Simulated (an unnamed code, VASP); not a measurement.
## Two plane-wave programs on Al

The input INCAR:

```
SYSTEM = Al
PREC = Accurate
ENCUT = 520
EDIFF = 1E-6
ISMEAR = 0
SIGMA = 0.03
LREAL = .FALSE.
LASPH = .TRUE.
NELM = 60
ALGO = Normal
ISIF = 2
LWAVE = .FALSE.
LCHARG = .FALSE.
GGA = CA
NBANDS = 8
```

KPOINTS

```
regular mesh
0
G
  14 14 14
  0 0 0
```

File POSCAR:

```
Al
1.0
    0.0000000000      1.9916090303      1.9916090303
    1.9916090303      0.0000000000      1.9916090303
    1.9916090303      1.9916090303      0.0000000000
Al
1
Direct
    0.0000000000      0.0000000000      0.0000000000
```

Input for the unnamed code:

```yaml
crystal:
  lattice:
    - [0.0, 1.9916090303, 1.9916090303]
    - [1.9916090303, 0.0, 1.9916090303]
    - [1.9916090303, 1.9916090303, 0.0]
  atoms:
    - { symbol: Al, position: [0.0, 0.0, 0.0] }
hamiltonian:
  xc: lda
  pseudopotentials:
    kind: paw
    paw:
      Al: "pseudopotentials/Al.paw"
basis:
  ecutwfc: 420
  fft_grid_basis: typed
kpoints:
  mp_grid: { grid: [14, 14, 14], shift: [0, 0, 0] }
magnetization:
  spin_polarized: false
scf:
  occupations: { method: gaussian, width: 0.03 }
  lower_state_search: "off"
output:
  stress: true
```

Alike in both runs: task single point; functional LDA; k mesh 14 × 14 × 14; occupations gaussian, width 0.03 eV; no spin polarisation.

```csv
,VASP,unnamed code
version,VASP 6.6.1,unnamed code
potentials or method,"VASP PAW LDA potentials, release 64 (Al), cutoff 520 eV","plane waves (420 eV) with PAW, scalar-relativistic"
valence electrons in the cell,3,3
```

|  | VASP | unnamed code | unnamed code less VASP |
| --- | --- | --- | --- |
| pressure (GPa) | -0.1 | -0.2 | -0.07 |

LDA's correlation is that of Perdew and Zunger in VASP and of Perdew and Wang (1992) in the unnamed code.

How long it took:

- unnamed code: 0.5 s of wall time on 2 threads of an Arm Neoverse V1, started by `dft run input.yaml --threads 2 --pin off --max-ram 5120MiB --backend cpu --events-out ev --progress --plain --runs-dir out`.

Each run was timed once on a host shared with other jobs, which can slow it. A time includes anything else that the run computed. The unnamed code was a development build. These times show the scale of the cost.
